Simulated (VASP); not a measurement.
V:

```
V
1.0
     0.00000    2.54726    2.54726
     2.54726    0.00000    2.54726
     2.54726    2.54726    0.00000
V
2
Cartesian
  -0.6368 -0.6368 -0.6368
  0.6368 0.6368 0.6368
```

This isn't the form of V at room conditions, which is bcc.

Base run:

```yaml
Program: VASP 6.6.1
Functional: LDA
Potentials_or_basis: VASP PAW LDA potentials, release 64 (V_sv)
Cutoff: 500 eV
k_mesh: 13 × 13 × 13
Occupations: fermi-dirac, width 0.05 eV
Spin: no spin polarisation
```

Its results: band gap on the k mesh zero (bands 13 and 14 overlap by 1.22 eV); pressure 0.9 GPa.

Q: The run is repeated on the same cell with these changes: functional from LDA to r2SCAN; potentials or basis from VASP PAW LDA potentials, release 64 (V_sv) to VASP PAW PBE potentials, release 64 (V_sv); cutoff from 500 eV to 550 eV. What comes out?

A: Band gap on the k mesh zero (bands 13 and 14 overlap by 1.26 eV); pressure 7.1 GPa.

Caveats: the cell stands under pressure (at least some runs); the PAW data sets were made with another functional, which shifts forces and pressure a little (at least some runs).

Wall times with 2 atoms in the input: LDA single point, 89 s; r2SCAN single point, 6.2 min. They ran on one MPI rank of Intel Xeon 8259CL. Launch command: `mpirun -np 1 vasp_std > vasp.out`. The times give a sense of scale, and aren't a controlled comparison. The hosts were shared, so the times are rough.
